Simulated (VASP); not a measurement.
Here is a VASP 6.6.1 calculation.

INCAR

```
ALGO = Normal
DIPOL = 0.5 0.5 0.386
EDIFF = 1E-7
ENCUT = 520
IDIPOL = 3
ISIF = 2
ISMEAR = 0
LASPH = True
LCHARG = True
LDIPOL = True
LELF = True
LREAL = False
LVACPOTAV = True
LVHAR = True
LWAVE = False
NBANDS = 14
NELM = 80
PREC = Accurate
SIGMA = 0.1
```

KPOINTS

```
k-points
0
Gamma
  9 9 1
```

POSCAR

```
Mg4C
1.0
    3.1466128692      0.0000000000      0.0000000000
   -1.5733064346      2.7250466806      0.0000000000
    0.0000000000      0.0000000000     23.0605951812
Mg C
4 1
Direct
    0.6666666667      0.3333333333      0.1734560608
    0.3333333333      0.6666666666      0.2827092830
    0.6666666667      0.3333333333      0.3902185408
    0.3333333333      0.6666666666      0.5013138252
    0.6666666667      0.8333333333      0.5813865121
```

Potentials or basis: VASP PAW LDA potentials, release 64 (Mg, C).

Run with:

```bash
$ cat potpaw_LDA.64/Mg/POTCAR potpaw_LDA.64/C/POTCAR > POTCAR
$ mpirun -np 1 vasp_std > vasp.out
```

(1) Predict the largest force.

(2) What does it give for the band gap on the k mesh?

Answers

(1) 1.031 eV/Å.

(2) zero (bands 6 and 7 overlap by 0.02 eV).

The LDA single point behind this (5 atoms in its input) needed 3.4 min on one MPI rank of AMD EPYC 7R13. The host was shared, so the time is rough.
